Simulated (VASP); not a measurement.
Zr3Si: single point with PBEsol

Zr3Si:

```
CELL_PARAMETERS angstrom
4.30827 0.00000 0.00000
0.00000 4.30827 0.00000
0.00000 0.00000 4.30827
ATOMIC_POSITIONS crystal
Zr 0.00000 0.50000 0.50000
Zr 0.50000 0.50000 0.00000
Zr 0.50000 0.00000 0.50000
Si 0.00000 0.00000 0.00000
```

```
Program             : VASP 6.6.1
Task                : single point
Functional          : PBEsol
Potentials or basis : VASP PAW PBE potentials, release 64 (Zr_sv, Si)
Cutoff              : 500 eV
k mesh              : 8 × 8 × 8
Occupations         : gaussian, width 0.05 eV
Spin                : no spin polarisation
```

```json
{
  "Pressure": "-3.9 GPa",
  "Band gap on the k mesh": "zero (bands 20 and 21 overlap by 1.15 eV)"
}
```

Levels at points of the mesh, in eV from the Fermi level:
| k point | band 18 | band 19 | band 20 | band 21 | band 22 | band 23 |
| --- | --- | --- | --- | --- | --- | --- |
| (0.00, 0.00, 0.00) | -2.00 | -2.00 | -0.51 | -0.51 | -0.51 | 2.18 |
| (0.50, 0.00, 0.00) | -1.31 | -0.73 | 0.58 | 0.58 | 0.76 | 0.82 |
| (0.50, 0.50, 0.00) | -0.71 | -0.71 | -0.47 | 0.65 | 0.65 | 1.32 |
| (0.50, 0.50, 0.50) | -1.94 | -1.94 | 0.63 | 0.63 | 0.63 | 1.89 |

Wall time 67 s on 1 thread of Intel Xeon 8481C (shared host), peak memory 0.21 GiB.

Caveat: the cell stands under tension; the PAW data sets were made with another functional, which shifts forces and pressure a little.
